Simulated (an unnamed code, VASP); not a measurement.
## Two plane-wave programs on SiO2

The input INCAR:

```
SYSTEM = SiO2
PREC = Accurate ; ENCUT = 1340
EDIFF = 1E-6 ; ISMEAR = 0
SIGMA = 0.05 ; LREAL = .False.
LASPH = .True. ; NELM = 120
ALGO = Normal ; ISIF = 2
LWAVE = .False. ; LCHARG = .False.
GGA = CA ; NBANDS = 25
GGA_COMPAT = .False.
```

KPOINTS

```
Automatic mesh
0
Gamma
  6 6 10
  0 0 0
```

The input POSCAR:

```
SiO2
1.0
    4.1667182160      0.0000000000      0.0000000000
    0.0000000000      4.1667182160      0.0000000000
    0.0000000000      0.0000000000      2.3925295996
Si O
2 4
Direct
    0.5000000000      0.5000000000      0.5000000000
    0.0000000000      0.0000000000      0.0000000000
    0.6944252994      0.6944252994      0.0000000000
    0.1944252994      0.8055747006      0.5000000000
    0.3055747006      0.3055747006      0.0000000000
    0.8055747006      0.1944252994      0.5000000000
```

Input for the unnamed code:

```yaml
crystal:
  lattice:
    - [4.166718216, 0.0, 0.0]
    - [0.0, 4.166718216, 0.0]
    - [0.0, 0.0, 2.3925295996]
  atoms:
    - { symbol: Si, position: [0.5, 0.5, 0.5] }
    - { symbol: Si, position: [0.0, 0.0, 0.0] }
    - { symbol: O, position: [0.6944252994, 0.6944252994, 0.0] }
    - { symbol: O, position: [0.1944252994, 0.8055747006, 0.5] }
    - { symbol: O, position: [0.3055747006, 0.3055747006, 0.0] }
    - { symbol: O, position: [0.8055747006, 0.1944252994, 0.5] }
basis:
  ecutwfc: 520.0
kpoints:
  mp_grid: { grid: [6, 6, 10] }
hamiltonian:
  xc: lda
  pseudopotentials: { kind: paw, paw: { folder: soft_1 } }
scf:
  occupations: { method: gaussian, width: 0.05 }
output:
  forces: true
  stress: true
  eigenvalues: true
```

Alike in both runs: task single point; functional LDA; k mesh 6 × 6 × 10; occupations gaussian, width 0.05 eV; no spin polarisation.

```csv
,VASP,unnamed code
version,VASP 6.6.1,unnamed code
potentials or method,"VASP PAW LDA potentials, release 64 (Si, O_h)","scalar-relativistic, plane waves, PAW"
plane-wave cutoff (eV),1340,520
valence electrons in the cell,32,32
```

```tsv
	VASP	unnamed code	unnamed code less VASP
gap on the k mesh at the Fermi level (eV)	7.83	7.82	-0.015
least direct gap on the mesh (eV)	7.83	7.82	-0.015
rms of the force components (eV/Å)	0.284	0.264	-0.0200
```

The unnamed code warns that its potentials were made for another functional, while VASP's fit it. LDA's correlation is that of Perdew and Zunger in VASP and of Perdew and Wang (1992) in the unnamed code. Atom by atom the forces differ by 0.020 eV/Å (rms over components).

How long it took:

|  | unnamed code | VASP |
| --- | --- | --- |
| wall time | 4.3 s | not given |
| run on | 2 threads | 1 core |
| processor | Arm Neoverse N1 | Intel Xeon Platinum 8488C (Sapphire Rapids) |
| launch command | `dft run input.yaml --threads 2 --pin off --max-ram 4096MiB --backend cpu --events-out ev --progress --plain --runs-dir out` | `mpirun -np 1 vasp_std > vasp.out` |

Each run was timed once on a host shared with other jobs, which can slow it. A run may also have computed things that aren't shown. The unnamed code was a development build. These times show the scale of the cost.
